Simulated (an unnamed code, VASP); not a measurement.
## Se in VASP and in the unnamed code

File INCAR:

```
PREC = Accurate
ENCUT = 520
EDIFF = 1E-7
ISMEAR = 0
SIGMA = 0.1
LREAL = F
LASPH = T
NELM = 60
ALGO = Normal
ISIF = 2
LWAVE = F
LCHARG = F
GGA = PS
NBANDS = 20
```

The input KPOINTS:

```
Automatic mesh
0
Gamma
  4 4 6
```

File POSCAR:

```
Se
1.0
    5.9552044624      0.0000000000      0.0000000000
    0.0000000000      5.9552044624      0.0000000000
    0.0000000000      0.0000000000      3.1896620379
Se
4
Direct
    0.8908633781      0.8908633781      0.5000000000
    0.1091366219      0.1091366219      0.5000000000
    0.3908633781      0.6091366219      0.0000000000
    0.6091366219      0.3908633781      0.0000000000
```

Input for the unnamed code:

```yaml
crystal:
  lattice:
    - [5.9552044624, 0.0, 0.0]
    - [0.0, 5.9552044624, 0.0]
    - [0.0, 0.0, 3.1896620379]
  atoms:
    - { symbol: Se, position: [0.8908633781, 0.8908633781, 0.5] }
    - { symbol: Se, position: [0.1091366219, 0.1091366219, 0.5] }
    - { symbol: Se, position: [0.3908633781, 0.6091366219, 0.0] }
    - { symbol: Se, position: [0.6091366219, 0.3908633781, 0.0] }
basis:
  ecutwfc: 420
kpoints:
  mp_grid: { grid: [4, 4, 6] }
hamiltonian:
  xc: pbesol
scf:
  occupations: { method: gaussian, width: 0.1 }
output:
  forces: true
  stress: true
  eigenvalues: true
```

Alike in both runs: task single point; functional PBEsol; k mesh 4 × 4 × 6; occupations gaussian, width 0.1 eV; no spin polarisation.

|  | VASP | unnamed code |
| --- | --- | --- |
| version | VASP 6.6.1 | unnamed code |
| potentials or method | VASP PAW PBE potentials, release 64 (Se) | scalar-relativistic, plane waves, PAW |
| plane-wave cutoff (eV) | 520 | 420 |
| valence electrons in the cell | 24 | 64 |

The unnamed code gave:

| Item | Value |
| --- | --- |
| gap on the k mesh at the Fermi level (eV) | none |
| pressure (GPa) | 24.7 |
| traceless stress, the component that is largest in VASP (GPa) | -28.10 |
| rms of the force components (eV/Å) | 8.901 |

Q: Which values does VASP return?

A: gap on the k mesh at the Fermi level (eV): none; pressure (GPa): 25.8; traceless stress, the component that is largest in VASP (GPa): -29.20; rms of the force components (eV/Å): 9.275.

VASP's potentials were made for PBE, not for PBEsol. Atom by atom the forces differ by 0.375 eV/Å (rms over components). A gap of «none» marks a metal or a gap that the smearing closes. The functional is the same, so the differences come from potentials, cutoffs and numerics. VASP's potentials hold 24 valence electrons a cell and the unnamed code's 64, so a difference there can come from the potentials and not from the codes.

Cost of the runs:

|  | VASP | unnamed code |
| --- | --- | --- |
| wall time | not given | 3 s |
| run on | 1 core | 1 thread |
| processor | virtual AMD Turin | not recorded |
| launch command | `mpirun -np 1 vasp_std > vasp.out` | `dft run input.yaml --threads 1 --pin off --max-ram 1331MiB --backend cpu --events-out ev --progress --plain --runs-dir out` |

Each run was timed once on a shared host, so it is rough. A run may also have computed things that aren't shown. The unnamed code was a development build.
